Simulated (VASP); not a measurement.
# Na2Cl (Pmmm) in VASP: single point with PBEsol

Aim: the single point of Na2Cl with PBEsol.

Program: VASP 6.6.1. These are calculated values, not measurements. Logs are shortened: lines on timing, memory, paths and dates and some standing lists are left out, and cuts for length are marked.

**1. The cell of the first run**

It takes space group Pmmm (No. 47, orthorhombic). Conventional cell: a = 3.358 Å, b = 3.516 Å, c = 12.846 Å, α = 90.00°, β = 90.00°, γ = 90.00°. Within 3.9 Å of Na (site symmetry mm2) lie 4 Cl at 2.99 Å and 9 Na at 3.36 to 3.76 Å. Within 4.0 Å of Na (site symmetry mmm) lie 8 Cl at 3.03 Å and 6 Na at 3.36 to 3.56 Å. Within 4.4 Å of Na (site symmetry mmm) lie 12 Na at 3.36 to 3.76 Å. Cl (site symmetry mm2) has 8 Na at 2.99 to 3.03 Å and 5 Cl at 3.36 to 3.63 Å within 3.9 Å.

**2. Single point, PBEsol (strained and its atoms moved)**

The input, INCAR:

```
SYSTEM = Na2Cl
PREC = Accurate ; ENCUT = 520
EDIFF = 1E-6 ; ISMEAR = 0
SIGMA = 0.1 ; LREAL = .FALSE.
LASPH = .TRUE. ; NELM = 60
ALGO = Normal ; ISIF = 2
LWAVE = .FALSE. ; LCHARG = .TRUE.
GGA = PS ; LELF = .TRUE.
LVHAR = .TRUE. ; NBANDS = 30
```

The input, KPOINTS:

```
Automatic mesh
0
G
  10 10 4
  0 0 0
```

The input, POSCAR:

```
Na2Cl
1.0
    3.3584050681      0.0000000000      0.0000000000
    0.0000000000      3.5160464491      0.0000000000
    0.0000000000      0.0000000000     12.8455588117
Na Cl
4 2
Direct
    0.0000000000      0.0000000000      0.2227953630
    0.0000000000      0.0000000000      0.7772046370
    0.0000000000      0.0000000000      0.5000000000
    0.5000000000      0.5000000000      0.0000000000
    0.5000000000      0.5000000000      0.3587853358
    0.5000000000      0.5000000000      0.6412146642
```

Potentials or basis: VASP PAW PBE potentials, release 64 (Na_pv, Cl).

Launch:

```sh
> cat potpaw_PBE.64/Na_pv/POTCAR potpaw_PBE.64/Cl/POTCAR > POTCAR
> mpirun -np 1 vasp_std > vasp.out
```

OUTCAR:

```text
SYSTEM = Na2Cl
   PREC = Accurate
   ENCUT = 520
   EDIFF = 1E-6
   ISMEAR = 0
   LREAL = .FALSE.
   LASPH = .TRUE.
   NELM = 60
   ISIF = 2
   GGA = PS

 ion  position               nearest neighbor table
   1  0.000  0.000  0.223-
   2  0.000  0.000  0.777-
   3  0.000  0.000  0.500-
   4  0.500  0.500  0.000-
   5  0.500  0.500  0.359-
   6  0.500  0.500  0.641-

  LATTYP: Found a simple orthorhombic cell.
 ALAT       =     3.3584050681
 B/A-ratio  =     1.0469393590
 C/A-ratio  =     3.8248985906

  Lattice vectors:

 A1 = (   3.3584050681,   0.0000000000,   0.0000000000)
 A2 = (   0.0000000000,   3.5160464491,   0.0000000000)
 A3 = (   0.0000000000,   0.0000000000,  12.8455588117)

Analysis of symmetry for initial positions (statically):
=====================================================================
 Subroutine PRICEL returns:
 Original cell was already a primitive cell.

 Routine SETGRP: Setting up the symmetry group for a
 simple orthorhombic supercell.

 Subroutine GETGRP returns: Found  8 space group operations
 (whereof  8 operations were pure point group operations)
 out of a pool of  8 trial point group operations.

The static configuration has the point symmetry D_2h.

Analysis of symmetry for dynamics (positions and initial velocities):
=====================================================================
 Subroutine PRICEL returns:
 Original cell was already a primitive cell.

 Routine SETGRP: Setting up the symmetry group for a
 simple orthorhombic supercell.

 Subroutine GETGRP returns: Found  8 space group operations
 (whereof  8 operations were pure point group operations)
 out of a pool of  8 trial point group operations.

The dynamic configuration has the point symmetry D_2h.

 Subroutine INISYM returns: Found  8 space group operations
 (whereof  8 operations are pure point group operations),
 and found     1 'primitive' translations

----------------------------------------------------------------------------------------

                                     Primitive cell

  volume of cell :     151.6843

  direct lattice vectors                    reciprocal lattice vectors
     3.358405068  0.000000000  0.000000000     0.297760389  0.000000000  0.000000000
[... 93 lines left out ...]
   NELM   =     60;   NELMIN=  2; NELMDL= -5     # of ELM steps
   EDIFF  = 0.1E-05   stopping-criterion for ELM
   LREAL  =      F    real-space projection
   EDIFFG = 0.1E-04   stopping-criterion for IOM
   NSW    =      0    number of steps for IOM
   IBRION =     -1    ionic relax: 0-MD 1-quasi-New 2-CG
   NFREE  =      0    steps in history (QN), initial steepest desc. (CG)
   ISIF   =      2    stress and relaxation
   ISYM   =      2    0-nonsym 1-usesym 2-fastsym
   POTIM  = 0.5000    time-step for ionic-motion
   TEBEG  =    0.0;   TEEND  =   0.0 temperature during run
   PSTRESS=    0.0 pullay stress
   NELECT =      42.0000    total number of electrons
   NUPDOWN=      -1.0000    fix difference up-down
   EMIN   =  10.00;   EMAX   =-10.00  energy-range for DOS
   EFERMI =   0.00;   METHOD = LEGACY
   ISMEAR =     0;   SIGMA  =   0.10  broadening in eV -4-tet -1-fermi 0-gaus
   EFERMI_NEDOS =   21; number of points for ismear=-14 and -15
   IALGO  =     38    algorithm
   IMIX   =      4    mixing-type and parameters
     AMIX     =   0.40;   BMIX     =  1.00
     AMIX_MAG =   1.60;   BMIX_MAG =  1.00
  volume/ion in A,a.u.               =      25.28       170.60
  Fermi-wavevector in a.u.,A,eV,Ry     =   1.067033  2.016399 15.491031  1.138559
  Thomas-Fermi vector in A             =   2.202636
   LORBIT       =      0    0 simple, 1 ext, 2 COOP (PROOUT), +10 PAW based schemes
   GGA     = PS    functional components
   LHFCALC =     F    Hartree Fock is set to
   AEXX    =    0.0000 exact exchange contribution
   IVDW    =     0    specifies the selected vdW correction
   LEPSILON=     F    determine dielectric tensor
   LRPA    =     F    only Hartree local field effects (RPA)
 non-spin polarized calculation
 Gauss-broadening in eV      SIGMA  =   0.10
  energy-cutoff  :      520.00
  volume of cell :      151.68
 maximum number of plane-waves:      4120
 NGX is ok and might be reduce to    28

 number of electron      41.9999982 magnetization

 Free energy of the ion-electron system (eV)
  ---------------------------------------------------
  ext. energy  EPLUGINS =         0.00000000
  ---------------------------------------------------
  free energy    TOTEN  =       -15.95547910 eV

  energy without entropy =      -15.94960044  energy(sigma->0) =      -15.95253977

 E-fermi :   2.4760     XC(G=0):  -7.8243

 val. band max:        2.4716276448   @ k =   0.3000   0.0000   0.2500
 cond. band min:       2.4870045916   @ k =   0.1000   0.5000   0.0000
 fundamental gap:      0.0153769468
 Fermi energy:         2.4760158912

 k-point     1 :       0.0000    0.0000    0.0000
  band No.  band energies     occupation
      1     -22.8587      2.00000
      2     -22.8502      2.00000
      3     -22.8432      2.00000
      4     -22.6107      2.00000
      5     -22.6107      2.00000
      6     -22.6105      2.00000
[... 781 lines left out ...]
     29       7.7770      0.00000
     30       8.1782      0.00000

 [... further k-points ...]

------------------------ aborting loop because EDIFF is reached ----------------------------------------

  FORCE on cell =-STRESS in cart. coord.  units (eV):
  Direction    XX          YY          ZZ          XY          YZ          ZX
  --------------------------------------------------------------------------------------
  -------------------------------------------------------------------------------------
  Total        1.6697879     -0.4743276     -0.8621618      0.0000000      0.0000000      0.0000000
  in kB       17.6372640     -5.0101216     -9.1066505      0.0000000      0.0000000      0.0000000
  external PRESSURE =       1.1734973 kB  Pullay stress =       0.0000000 kB

 VOLUME and BASIS-vectors are now :
 -----------------------------------------------------------------------------
  energy-cutoff  :      520.00
  volume of cell :      151.68
      direct lattice vectors                 reciprocal lattice vectors
     3.358405068  0.000000000  0.000000000     0.297760389  0.000000000  0.000000000
     0.000000000  3.516046449  0.000000000     0.000000000  0.284410350  0.000000000
     0.000000000  0.000000000 12.845558812     0.000000000  0.000000000  0.077847917

 POSITION                                       TOTAL-FORCE (eV/Angst)
 -----------------------------------------------------------------------------------
      0.00000      0.00000      2.86193         0.000000      0.000000      0.281677
      0.00000      0.00000      9.98363        -0.000000      0.000000     -0.281677
      0.00000      0.00000      6.42278        -0.000000      0.000000      0.000000
      1.67920      1.75802      0.00000        -0.000000      0.000000      0.000000
      1.67920      1.75802      4.60880        -0.000000      0.000000      0.060964
      1.67920      1.75802      8.23676        -0.000000      0.000000     -0.060964
 -----------------------------------------------------------------------------------
    total drift:                               -0.000000      0.000000      0.000000

  FREE ENERGIE OF THE ION-ELECTRON SYSTEM (eV)
  ---------------------------------------------------
  free  energy   TOTEN  =       -15.9554791035 eV

  energy  without entropy=      -15.9496004449  energy(sigma->0) =      -15.95253977
```

stdout:

```text
POSCAR found type information on POSCAR NaCl
 POSCAR found :  2 types and       6 ions
 scaLAPACK will be used
 -----------------------------------------------------------------------------
|                                                                             |
|                                                                             |
|     You enforced a specific xc type in the INCAR file but a different       |
|     I HOPE YOU KNOW WHAT YOU ARE DOING!                                     |
|                                                                             |
 -----------------------------------------------------------------------------

 LDA part: xc-table for (Slater+PW92), standard interpolation
 POSCAR, INCAR and KPOINTS ok, starting setup
 FFT: planning ... GRIDC
 FFT: planning ... GRID_SOFT
 FFT: planning ... GRID
 WAVECAR not read
 entering main loop
```

Run time: 2.8 min. Hardware: 1 thread of Intel Xeon 6975P-C (Granite Rapids), shared host; peak memory 0.49 GiB.

What came out:

| Quantity | Value |
| --- | --- |
| Free energy | -15.9555 eV |
| Pressure | 0.1 GPa |
| Largest force | 0.282 eV/Å |
| Band gap on the k mesh | zero (bands 21 and 22 overlap by 3.71 eV) |

Forces on the atoms (eV/Å):
```
Na   0.000  0.000  0.282
Na   0.000  0.000 -0.282
Na   0.000  0.000  0.000
Na   0.000  0.000  0.000
Cl   0.000  0.000  0.061
Cl   0.000  0.000 -0.061
```

Caveat: the cell differs from its parent crystal (strained and its atoms moved); the PAW data sets were made with another functional, which shifts forces and pressure a little.
